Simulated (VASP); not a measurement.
Wanted: the native input for a VASP 6.6.1 run.

| Quantity | Value |
| --- | --- |
| Task | single point |
| Functional | revPBE |
| Dispersion | D3(BJ) |
| Potentials or basis | VASP PAW PBE potentials, release 64 (S, In_d, Ge_d) |
| Cutoff | 410 eV |
| k mesh | 12 × 12 × 1 |
| Occupations | gaussian, width 0.04 eV |
| Spin | no spin polarisation |
| Dipole correction | yes |
| Further INCAR settings | ALGO = Normal; EDIFF = 1e-06; NBANDS = 42; NELMDL = -8 |

The structure of InGeS (an interface model) lies in POSCAR:

```
InGeS
1.0
    3.9458380019      0.0000000000      0.0000000000
   -1.9729190010      3.4171959488      0.0000000000
    0.0000000000      0.0000000000     24.0800000000
S In Ge
2 2 2
Direct
    0.6666666667      0.3333333333      0.3196352218
    0.6666666667      0.3333333333      0.5324890445
    0.3333333333      0.6666666667      0.3677971528
    0.3333333333      0.6666666667      0.4840728115
    0.0000000000      0.0000000000      0.6459169869
    0.3333333333      0.6666666667      0.6766668556
```

The input as run:

INCAR

```
  PREC = Accurate
  ENCUT = 410
  EDIFF = 1E-6
  ISMEAR = 0
  SIGMA = 0.04
  LREAL = False
  LASPH = True
  NELM = 120
  ALGO = Normal
  ISIF = 2
  LWAVE = False
  LCHARG = False
  LDIPOL = True
  IDIPOL = 3
  DIPOL = 0.5 0.5 0.504
  GGA = RE
  IVDW = 12
  NBANDS = 42
  GGA_COMPAT = False
  NELMDL = -8
```

KPOINTS

```
regular mesh
0
Gamma
  12 12 1
```

Potentials or basis: VASP PAW PBE potentials, release 64 (S, In_d, Ge_d).

Run with:

```sh
$ cat potpaw_PBE.64/S/POTCAR potpaw_PBE.64/In_d/POTCAR potpaw_PBE.64/Ge_d/POTCAR > POTCAR
$ mpirun -np 1 vasp_std > vasp.out
```

It gave:

- Largest force: 0.012 eV/Å
- Band gap on the k mesh: 0.13 eV
- Dispersion energy per atom: -0.468 eV

Caveat: the PAW data sets were made with another functional, which shifts forces and pressure a little; spin-orbit coupling is left out, which moves the levels of the heavy elements.

Wall time 10 min on 1 thread of Intel Xeon 8259CL, with other jobs on the host, peak memory 0.46 GiB.
